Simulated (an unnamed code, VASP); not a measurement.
# YbRe: VASP beside the unnamed code

Contents of POSCAR:

```
YbRe
1.0
    3.3498716754      0.0000000000      0.0000000000
    0.0000000000      3.3498716754      0.0000000000
    0.0000000000      0.0000000000      3.3498716754
Yb Re
1 1
Direct
    0.0000000000      0.0000000000      0.0000000000
    0.5000000000      0.5000000000      0.5000000000
```

File INCAR.step1:

```
SYSTEM = YbRe
PREC     = Accurate       ! precision mode
ENCUT    = 520            ! plane-wave cutoff, eV
ISMEAR   = 0              ! smearing method
SIGMA    = 0.05           ! smearing width, eV
LREAL    = .FALSE.        ! projectors in reciprocal space
LASPH    = .TRUE.         ! aspherical terms in the spheres
NELM     = 80             ! most SCF steps
NBANDS   = 22             ! bands
GGA      = PE             ! functional
ALGO     = Normal         ! electronic algorithm
EDIFF    = 1E-4           ! SCF threshold, eV
LWAVE    = .TRUE.         ! write WAVECAR
LCHARG   = .FALSE.        ! write CHGCAR
```

INCAR.step2

```
SYSTEM = YbRe
PREC     = Accurate       ! precision mode
ENCUT    = 520            ! plane-wave cutoff, eV
EDIFF    = 1E-6           ! SCF threshold, eV
ISMEAR   = 0              ! smearing method
SIGMA    = 0.05           ! smearing width, eV
LREAL    = .FALSE.        ! projectors in reciprocal space
LASPH    = .TRUE.         ! aspherical terms in the spheres
NELM     = 80             ! most SCF steps
ALGO     = Normal         ! electronic algorithm
ISIF     = 2              ! what is computed and relaxed
LWAVE    = .FALSE.        ! write WAVECAR
LCHARG   = .FALSE.        ! write CHGCAR
METAGGA  = R2SCAN         ! meta-GGA
LMIXTAU  = .TRUE.       
NBANDS   = 22             ! bands
ISTART   = 1
```

Contents of KPOINTS:

```
Automatic mesh
0
G
  10 10 10
  0 0 0
```

Input for the unnamed code:

```yaml
crystal:
  lattice:
    - [3.3498716754, 0.0, 0.0]
    - [0.0, 3.3498716754, 0.0]
    - [0.0, 0.0, 3.3498716754]
  atoms:
    - { symbol: Yb, position: [0.0, 0.0, 0.0] }
    - { symbol: Re, position: [0.5, 0.5, 0.5] }
basis:
  ecutwfc: 500
  ecutrho_ratio: 4
kpoints:
  mp_grid: { grid: [10, 10, 10] }
hamiltonian:
  xc: r2scan
scf:
  occupations: { method: gaussian, width: 0.05 }
output:
  forces: true
  stress: true
  eigenvalues: true
```

Alike in both runs: task single point; functional r2SCAN; k mesh 10 × 10 × 10; occupations gaussian, width 0.05 eV; no spin polarisation.

```csv
,VASP,unnamed code
version,VASP 6.6.1,unnamed code
potentials or method,"VASP PAW PBE potentials, release 64 (Yb, Re)","scalar-relativistic, plane waves, PAW"
plane-wave cutoff (eV),520,500
valence electrons in the cell,31,39
```

|  | VASP | unnamed code | unnamed code less VASP |
| --- | --- | --- | --- |
| gap on the k mesh at the Fermi level (eV) | none | none | - |
| pressure (GPa) | 0.2 | 0.0 | -0.17 |

VASP's potentials were made for PBE, not for r2SCAN. A gap of «none» marks a metal or a gap that the smearing closes. With one functional, cell and mesh, what is left measures potentials, basis and numerics. VASP's potentials hold 31 valence electrons a cell and the unnamed code's 39, so a difference there can come from the potentials and not from the codes.

Neither program's run includes spin-orbit coupling.

Time and hardware:

|  | VASP | unnamed code |
| --- | --- | --- |
| wall time | not given | 5 s |
| run on | 1 core | 2 threads |
| processor | AMD EPYC 9R45 (Zen 5) | Arm Neoverse V2 |
| launch command | `mpirun -np 1 vasp_std > vasp.out` | `dft run input.yaml --threads 2 --pin off --max-ram 2662MiB --backend cpu --events-out ev --progress --plain --runs-dir out` |

Each time is that of a single run on a host shared with other jobs, which can slow it. A time includes anything else that the run computed. The unnamed code was a development build.
